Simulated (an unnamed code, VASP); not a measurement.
# MnHg: VASP beside the unnamed code

File INCAR:

```
SYSTEM = MnHg
ALGO = Normal ; EDIFF = 1E-7
ENCUT = 520 ; GGA = PE
ISIF = 2 ; ISMEAR = -1
ISPIN = 2 ; LASPH = .True.
LCHARG = .False. ; LMAXMIX = 4
LORBIT = 11 ; LREAL = .False.
LWAVE = .False. ; MAGMOM = 4 0
NBANDS = 24 ; NELM = 150
PREC = Accurate ; SIGMA = 0.08
```

KPOINTS

```
k-points
0
Gamma
  11 11 11
  0 0 0
```

POSCAR

```
MnHg
1.0
    3.2927510075      0.0000000000      0.0000000000
    0.0000000000      3.2927510075      0.0000000000
    0.0000000000      0.0000000000      3.2927510075
Mn Hg
1 1
Direct
    0.5000000000      0.5000000000      0.5000000000
    0.0000000000      0.0000000000      0.0000000000
```

Input for the unnamed code:

```yaml
crystal:
  lattice:
    - [3.2927510075, 0.0, 0.0]
    - [0.0, 3.2927510075, 0.0]
    - [0.0, 0.0, 3.2927510075]
  atoms:
    - { symbol: Mn, position: [0.5, 0.5, 0.5], spin: 4.0 }
    - { symbol: Hg, position: [0.0, 0.0, 0.0] }
magnetization:
  spin_polarized: true
kpoints:
  mp_grid: { grid: [11, 11, 11] }
scf:
  occupations: { method: fermi_dirac, width: 0.08 }
hamiltonian:
  xc: pbe
  pseudopotentials: { kind: all_electron, lapw: { basis_error: 0.00025 } }
output:
  forces: true
  stress: true
  eigenvalues: true
```

Change from the starting cell: volume scaled by 0.98.

Alike in both runs: task single point; functional PBE; k mesh 11 × 11 × 11; occupations fermi-dirac, width 0.08 eV; collinear spin.

```csv
,VASP,unnamed code
version,VASP 6.6.1,unnamed code
potentials or method,"VASP PAW PBE potentials, release 64 (Mn_pv, Hg), cutoff 520 eV","all-electron LAPW, scalar-relativistic"
```

```csv
,VASP,unnamed code,unnamed code less VASP
pressure (GPa),2.5,2.0,-0.48
net moment per atom (μB),1.93,1.93,-0.003
size of the moment on the site where the two differ most (μB),3.78,3.88,+0.102
```

Site moments also hang on the region over which each program counts them. The unnamed code ran all-electron here, and VASP with PAW potentials.

Neither program's run includes spin-orbit coupling.
